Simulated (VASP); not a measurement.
# B (C2/m) in VASP: single point with PBE

Aim: the single point of B with PBE.

All numbers are computed with VASP 6.6.1; they aren't measurements. Logs are shortened: lines on timing, memory, paths and dates and some standing lists are left out, and cuts for length are marked.

## Step 1: The cell of the first run

It takes space group C2/m (No. 12, monoclinic). The conventional cell has a = 3.259 Å, b = 5.125 Å, c = 1.858 Å, α = 90.00°, β = 119.90°, γ = 90.00°. Within 2.3 Å of B (site symmetry 2) lie 7 B at 1.74 to 1.94 Å.

## Step 2: Single point, PBE

INCAR reads:

```
SYSTEM = B
PREC = Accurate
ENCUT = 500
EDIFF = 1E-6
ISMEAR = 0
SIGMA = 0.1
LREAL = .FALSE.
LASPH = .TRUE.
NELM = 120
ALGO = Normal
ISIF = 2
LWAVE = .FALSE.
LCHARG = .FALSE.
GGA = PE
NBANDS = 10
GGA_COMPAT = .FALSE.
```

KPOINTS reads:

```
regular mesh
0
G
  8 8 10
  0 0 0
```

POSCAR reads:

```
B
1.0
    1.6296781370     -2.5625830783      0.0000000000
    1.6296781370      2.5625830783      0.0000000000
   -0.9260402613      0.0000000000      1.6102447166
B
2
Direct
    0.3307355290      0.6692644710      0.5000000000
    0.6692644710      0.3307355290      0.5000000000
```

Potentials or basis: VASP PAW PBE potentials, release 64 (B).

Started as:

```sh
$ cat potpaw_PBE.64/B/POTCAR > POTCAR
$ mpirun -np 1 vasp_std > vasp.out
```

OUTCAR:

```text
SYSTEM = B
   PREC = Accurate
   ENCUT = 500
   EDIFF = 1E-6
   ISMEAR = 0
   LREAL = .FALSE.
   LASPH = .TRUE.
   NELM = 120
   ISIF = 2
   GGA = PE

 ion  position               nearest neighbor table
   1  0.331  0.669  0.500-   2 1.74   2 1.83   2 1.83   2 1.94   2 1.94
   2  0.669  0.331  0.500-   1 1.74   1 1.83   1 1.83   1 1.94   1 1.94

  LATTYP: Found a base centered monoclinic cell.
 ALAT       =     3.2593562740
 B/A-ratio  =     1.5724473564
 C/A-ratio  =     0.5699087405
 COS(beta)  =    -0.4985316281

  Lattice vectors:

 A1 = (   1.6296781370,  -2.5625830783,   0.0000000000)
 A2 = (   1.6296781370,   2.5625830783,   0.0000000000)
 A3 = (  -0.9260402613,   0.0000000000,   1.6102447166)

Analysis of symmetry for initial positions (statically):
=====================================================================
 Subroutine PRICEL returns:
 Original cell was already a primitive cell.

 Routine SETGRP: Setting up the symmetry group for a
 base centered monoclinic supercell.

 Subroutine GETGRP returns: Found  4 space group operations
 (whereof  4 operations were pure point group operations)
 out of a pool of  4 trial point group operations.

The static configuration has the point symmetry C_2h.

Analysis of symmetry for dynamics (positions and initial velocities):
=====================================================================
 Subroutine PRICEL returns:
 Original cell was already a primitive cell.

 Routine SETGRP: Setting up the symmetry group for a
 base centered monoclinic supercell.

 Subroutine GETGRP returns: Found  4 space group operations
 (whereof  4 operations were pure point group operations)
 out of a pool of  4 trial point group operations.

The dynamic configuration has the point symmetry C_2h.

 Subroutine INISYM returns: Found  4 space group operations
 (whereof  4 operations are pure point group operations),
 and found     1 'primitive' translations

----------------------------------------------------------------------------------------

                                     Primitive cell

  volume of cell :      13.4494

  direct lattice vectors                    reciprocal lattice vectors
     1.629678137 -2.562583078  0.000000000     0.306809049 -0.195115625  0.176443698
     1.629678137  2.562583078  0.000000000     0.306809049  0.195115625  0.176443698
    -0.926040261  0.000000000  1.610244717     0.000000000  0.000000000  0.621023618

  length of vectors
     3.036887035  3.036887035  1.857535629     0.404146358  0.404146358  0.621023618

  position of ions in fractional coordinates (direct lattice)
     0.330735529  0.669264471  0.500000000
     0.669264471  0.330735529  0.500000000

  ion indices of the primitive-cell ions
   primitive index   ion index
                 1           1
                 2           2

----------------------------------------------------------------------------------------

 KPOINTS: regular mesh

Automatic generation of k-mesh.
 Grid dimensions read from file:
 generate k-points for:    8    8   10

 Generating k-lattice:

  Cartesian coordinates                     Fractional coordinates (reciprocal lattice)
     0.038351131 -0.024389453  0.022055462     0.125000000 -0.000000000  0.000000000
     0.038351131  0.024389453  0.022055462    -0.000000000  0.125000000  0.000000000
     0.000000000  0.000000000  0.062102362     0.000000000  0.000000000  0.100000000

  Length of vectors
     0.050518295  0.050518295  0.062102362

  Shift w.r.t. Gamma in fractional coordinates (k-lattice)
     0.000000000  0.000000000  0.000000000

 Subroutine IBZKPT returns following result:
 ===========================================

 Found    186 irreducible k-points:

 Following reciprocal coordinates:
            Coordinates               Weight
  0.000000  0.000000  0.000000      1.000000
  0.125000  0.000000  0.000000      4.000000
  0.250000  0.000000  0.000000      4.000000
  0.375000  0.000000 -0.000000      4.000000
  0.500000  0.000000  0.000000      2.000000
  0.125000  0.125000  0.000000      2.000000
[... 16 lines left out ...]
  0.125000  0.000000  0.100000      4.000000
  0.250000  0.000000  0.100000      4.000000
 [... further k-points ...]
   k-points           NKPTS =    186   k-points in BZ     NKDIM =    186   number of bands    NBANDS=     10
   number of dos      NEDOS =    301   number of ions     NIONS =      2
   total plane-waves  NPLWV =   8064
   dimension x,y,z NGX =    24 NGY =   24 NGZ =   14
   dimension x,y,z NGXF=    48 NGYF=   48 NGZF=   28
   ions per type =               2
   NGX,Y,Z   is equivalent  to a cutoff of  13.14, 13.14, 12.53 a.u.
   NGXF,Y,Z  is equivalent  to a cutoff of  26.28, 26.28, 25.06 a.u.
 SYSTEM =  B
   PREC   = accura    normal or accurate (medium, high low for compatibility)
   ISTART =      0    job   : 0-new  1-cont  2-samecut
   ICHARG =      2    charge: 1-file 2-atom 10-const
   ISPIN  =      1    spin polarized calculation?
   LNONCOLLINEAR =      F non collinear calculations
   LSORBIT =      F    spin-orbit coupling
   LASPH  =      T    aspherical Exc in radial PAW
   ENCUT  =  500.0 eV  36.75 Ry    6.06 a.u.   5.54  5.54  3.39*2*pi/ulx,y,z
   NELM   =    120;   NELMIN=  2; NELMDL= -5     # of ELM steps
   EDIFF  = 0.1E-05   stopping-criterion for ELM
   LREAL  =      F    real-space projection
   EDIFFG = 0.1E-04   stopping-criterion for IOM
   NSW    =      0    number of steps for IOM
   IBRION =     -1    ionic relax: 0-MD 1-quasi-New 2-CG
   NFREE  =      0    steps in history (QN), initial steepest desc. (CG)
   ISIF   =      2    stress and relaxation
   ISYM   =      2    0-nonsym 1-usesym 2-fastsym
   POTIM  = 0.5000    time-step for ionic-motion
   TEBEG  =    0.0;   TEEND  =   0.0 temperature during run
   PSTRESS=    0.0 pullay stress
   NELECT =       6.0000    total number of electrons
   NUPDOWN=      -1.0000    fix difference up-down
   EMIN   =  10.00;   EMAX   =-10.00  energy-range for DOS
   EFERMI =   0.00;   METHOD = LEGACY
   ISMEAR =     0;   SIGMA  =   0.10  broadening in eV -4-tet -1-fermi 0-gaus
   EFERMI_NEDOS =   21; number of points for ismear=-14 and -15
   IALGO  =     38    algorithm
   IMIX   =      4    mixing-type and parameters
     AMIX     =   0.40;   BMIX     =  1.00
     AMIX_MAG =   1.60;   BMIX_MAG =  1.00
  volume/ion in A,a.u.               =       6.72        45.38
  Fermi-wavevector in a.u.,A,eV,Ry     =   1.250906  2.363870 21.289933  1.564766
  Thomas-Fermi vector in A             =   2.384878
   LORBIT       =      0    0 simple, 1 ext, 2 COOP (PROOUT), +10 PAW based schemes
   GGA     = PE    functional components
   LHFCALC =     F    Hartree Fock is set to
   AEXX    =    0.0000 exact exchange contribution
   IVDW    =     0    specifies the selected vdW correction
   LEPSILON=     F    determine dielectric tensor
   LRPA    =     F    only Hartree local field effects (RPA)
 non-spin polarized calculation
 Gauss-broadening in eV      SIGMA  =   0.10
  energy-cutoff  :      500.00
  volume of cell :       13.45
 maximum number of plane-waves:       355
 NGX is ok and might be reduce to    24

 number of electron       6.0000000 magnetization

 Free energy of the ion-electron system (eV)
  ---------------------------------------------------
  ext. energy  EPLUGINS =         0.00000000
  ---------------------------------------------------
  free energy    TOTEN  =       -12.64335611 eV

  energy without entropy =      -12.64183020  energy(sigma->0) =      -12.64259315

 E-fermi :   7.6616     XC(G=0): -12.1101

 val. band max:        7.6445636103   @ k =   0.3750   0.3750   0.3000
 cond. band min:       7.6862591181   @ k =  -0.1250  -0.2500   0.3000
 fundamental gap:      0.0416955079
 Fermi energy:         7.6615958939

 k-point     1 :       0.0000    0.0000    0.0000
  band No.  band energies     occupation
      1      -9.1073      2.00000
      2       5.3184      2.00000
      3       5.3458      2.00000
      4      11.5781      0.00000
      5      13.2593      0.00000
      6      13.8878      0.00000
      7      21.1002      0.00000
      8      22.6472      0.00000
      9      25.9824      0.00000
     10      37.4887      0.00000

 k-point     2 :       0.1250    0.0000    0.0000
  band No.  band energies     occupation
      1      -8.8088      2.00000
      2       3.8809      2.00000
      3       4.6550      2.00000
      4      11.8851      0.00000
      5      13.6289      0.00000
      6      15.2779      0.00000
      7      22.6112      0.00000
      8      22.6973      0.00000
      9      25.9375      0.00000
     10      37.2573      0.00000

 k-point     3 :       0.2500    0.0000    0.0000
  band No.  band energies     occupation
      1      -7.9170      2.00000
      2       1.0649      2.00000
      3       3.4890      2.00000
      4      11.0751      0.00000
      5      16.2747      0.00000
      6      18.2438      0.00000
      7      22.8338      0.00000
      8      25.2905      0.00000
      9      26.0119      0.00000
     10      36.0297      0.00000

 k-point     4 :       0.3750    0.0000   -0.0000
  band No.  band energies     occupation
      1      -6.4496      2.00000
      2      -1.8099      2.00000
      3       2.6426      2.00000
      4      10.3652      0.00000
      5      19.6735      0.00000
      6      21.5979      0.00000
      7      23.0420      0.00000
      8      25.3744      0.00000
      9      26.7778      0.00000
     10      32.9957      0.00000
[... 222 lines left out ...]
 k-point    22 :       0.0000    0.0000    0.1000
  band No.  band energies     occupation
      1      -8.6603      2.00000
      2       5.0263      2.00000
      3       5.4998      2.00000
      4      11.9518      0.00000
      5      13.3920      0.00000
      6      14.4153      0.00000
      7      21.1453      0.00000
      8      21.7802      0.00000
      9      24.8194      0.00000
     10      34.7528      0.00000

 k-point    23 :       0.1250    0.0000    0.1000
  band No.  band energies     occupation
      1      -8.0399      2.00000
      2       2.6279      2.00000
      3       4.4504      2.00000
      4      11.7815      0.00000
      5      14.3435      0.00000
      6      17.3311      0.00000
      7      21.7469      0.00000
      8      22.6073      0.00000
      9      25.6247      0.00000
     10      34.9945      0.00000

 k-point    24 :       0.2500    0.0000    0.1000
  band No.  band energies     occupation
      1      -6.8327      2.00000
      2      -0.2345      2.00000
      3       3.3232      2.00000
      4      10.9784      0.00000
      5      17.2867      0.00000
      6      20.4227      0.00000
      7      21.6861      0.00000
      8      23.4428      0.00000
      9      26.9727      0.00000
     10      35.0523      0.00000

 [... further k-points ...]

------------------------ aborting loop because EDIFF is reached ----------------------------------------

  FORCE on cell =-STRESS in cart. coord.  units (eV):
  Direction    XX          YY          ZZ          XY          YZ          ZX
  --------------------------------------------------------------------------------------
  -------------------------------------------------------------------------------------
  Total        0.0405654     -0.0442815      0.0090007      0.0000000      0.0000000      0.0983103
  in kB        4.8324234     -5.2751095      1.0722226      0.0000000      0.0000000     11.7113741
  external PRESSURE =       0.2098455 kB  Pullay stress =       0.0000000 kB

 VOLUME and BASIS-vectors are now :
 -----------------------------------------------------------------------------
  energy-cutoff  :      500.00
  volume of cell :       13.45
      direct lattice vectors                 reciprocal lattice vectors
     1.629678137 -2.562583078  0.000000000     0.306809049 -0.195115625  0.176443698
     1.629678137  2.562583078  0.000000000     0.306809049  0.195115625  0.176443698
    -0.926040261  0.000000000  1.610244717     0.000000000  0.000000000  0.621023618

 POSITION                                       TOTAL-FORCE (eV/Angst)
 -----------------------------------------------------------------------------------
      1.16666      0.86751      0.80512        -0.000000     -0.034019      0.000000
      1.16666     -0.86751      0.80512         0.000000      0.034019      0.000000
 -----------------------------------------------------------------------------------
    total drift:                               -0.000000     -0.000000      0.000000

  FREE ENERGIE OF THE ION-ELECTRON SYSTEM (eV)
  ---------------------------------------------------
  free  energy   TOTEN  =       -12.6433561074 eV

  energy  without entropy=      -12.6418301989  energy(sigma->0) =      -12.64259315
```

Wall time 8.9 s (1 thread of Intel Xeon Platinum 8375C at 2.90GHz (Ice Lake), shared host); peak memory 0.13 GiB.

What came out:

```yaml
Free_energy: -12.6434 eV
Pressure: 0.0 GPa
Largest_force: 0.034 eV/Å
Band_gap_on_the_k_mesh: zero (bands 3 and 4 overlap by 1.99 eV)
```

Forces in eV/Å, atoms in the order of the input:
```
B    0.000 -0.034  0.000
B    0.000  0.034  0.000
```

Stress tensor (GPa, compression positive):
```
 0.48  0.00  1.17
 0.00 -0.53  0.00
 1.17  0.00  0.11
```

Caveat: the k points lie up to 0.38 Å⁻¹ apart, too coarse for converged energies and pressures of a metal.

The gap in the log of VASP goes by the Fermi energy; the results here count the filled bands.